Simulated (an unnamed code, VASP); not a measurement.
NiI3: VASP beside the unnamed code

Contents of INCAR:

```
SYSTEM = NiI3
PREC     = Accurate       ! precision mode
ENCUT    = 520            ! plane-wave cutoff, eV
EDIFF    = 1E-6           ! SCF threshold, eV
ISMEAR   = 0              ! smearing method
SIGMA    = 0.05           ! smearing width, eV
LREAL    = .FALSE.        ! projectors in reciprocal space
LASPH    = .TRUE.         ! aspherical terms in the spheres
NELM     = 150            ! most SCF steps
ALGO     = Normal         ! electronic algorithm
ISIF     = 2              ! what is computed and relaxed
LWAVE    = .FALSE.        ! write WAVECAR
LCHARG   = .FALSE.        ! write CHGCAR
ISPIN    = 2              ! spin polarisation
MAGMOM   = 1.82 0 0 0     ! initial moments
LORBIT   = 11             ! projections on sites
LMAXMIX  = 4              ! l up to which the mixer works
LDAU     = .TRUE.         ! DFT+U
LDAUTYPE = 2            
LDAUL    = 2 -1           ! shell
LDAUU    = 6.2 0          ! U, eV
LDAUJ    = 0 0          
LDAUPRINT= 1            
GGA      = PE             ! functional
NBANDS   = 28             ! bands
```

The input KPOINTS:

```
regular mesh
0
G
  4 4 4
  0 0 0
```

File POSCAR:

```
NiI3
1.0
    5.5589997942      0.0000000000      0.0000000000
    0.0000000000      5.5589997942      0.0000000000
    0.0000000000      0.0000000000      5.5589997942
Ni I
1 3
Direct
    0.0000000000      0.0000000000      0.0000000000
    0.5000000000      0.0000000000      0.0000000000
    0.0000000000      0.0000000000      0.5000000000
    0.0000000000      0.5000000000      0.0000000000
```

Input for the unnamed code:

```yaml
crystal:
  lattice:
    - [5.5589997942, 0.0, 0.0]
    - [0.0, 5.5589997942, 0.0]
    - [0.0, 0.0, 5.5589997942]
  atoms:
    - { symbol: Ni, position: [0.0, 0.0, 0.0], spin: 1.82 }
    - { symbol: I, position: [0.5, 0.0, 0.0] }
    - { symbol: I, position: [0.0, 0.0, 0.5] }
    - { symbol: I, position: [0.0, 0.5, 0.0] }
basis:
  ecutwfc: 420
  ecutrho_ratio: 4
kpoints:
  mp_grid: { grid: [4, 4, 4] }
hamiltonian:
  xc: pbe
  hubbard: { sites: [{ species: Ni, l: d, u_eff: 6.2 }] }
scf:
  occupations: { method: gaussian, width: 0.05 }
  lower_state_search: "off"
output:
  forces: true
  stress: true
  eigenvalues: true
  populations: true
  hubbard: { sites: [{ species: Ni, l: d }] }
magnetization:
  spin_polarized: true
```

Alike in both runs: task single point; functional PBE; k mesh 4 × 4 × 4; occupations gaussian, width 0.05 eV; collinear spin; Hubbard terms Ni d U = 6.2 eV.

```csv
,VASP,unnamed code
version,VASP 6.6.1,unnamed code
potentials or method,"VASP PAW PBE potentials, release 64 (Ni, I)","scalar-relativistic, plane waves, PAW"
plane-wave cutoff (eV),520,420
valence electrons in the cell,31,69
```

|  | VASP | unnamed code | unnamed code less VASP |
| --- | --- | --- | --- |
| gap on the k mesh at the Fermi level (eV) | none | none | - |
| pressure (GPa) | -0.1 | -0.1 | +0.03 |
| net moment per atom (μB) | 0.35 | 0.37 | +0.018 |
| size of the moment on the site where the two differ most (μB) | 1.70 | 1.65 | -0.052 |

Site moments also hang on the region over which each program counts them. The programs project onto different local orbitals, so the same U acts differently, and such runs can settle in different states. A gap of «none» marks a metal or a gap that the smearing closes. VASP's potentials hold 31 valence electrons a cell and the unnamed code's 69, so a difference there can come from the potentials and not from the codes. The unnamed code's warnings: filled band counts differ across k points.

Spin-orbit coupling is off throughout.

Time and hardware:

- unnamed code: 11 s of wall time on 2 threads of an Arm Neoverse V2, started by `dft run input.yaml --threads 2 --pin off --max-ram 2662MiB --backend cpu --events-out ev --progress --plain --runs-dir out`.

Each time is that of a single run on a shared host, so it is rough. A run may also have computed things that aren't shown. The unnamed code was a development build.
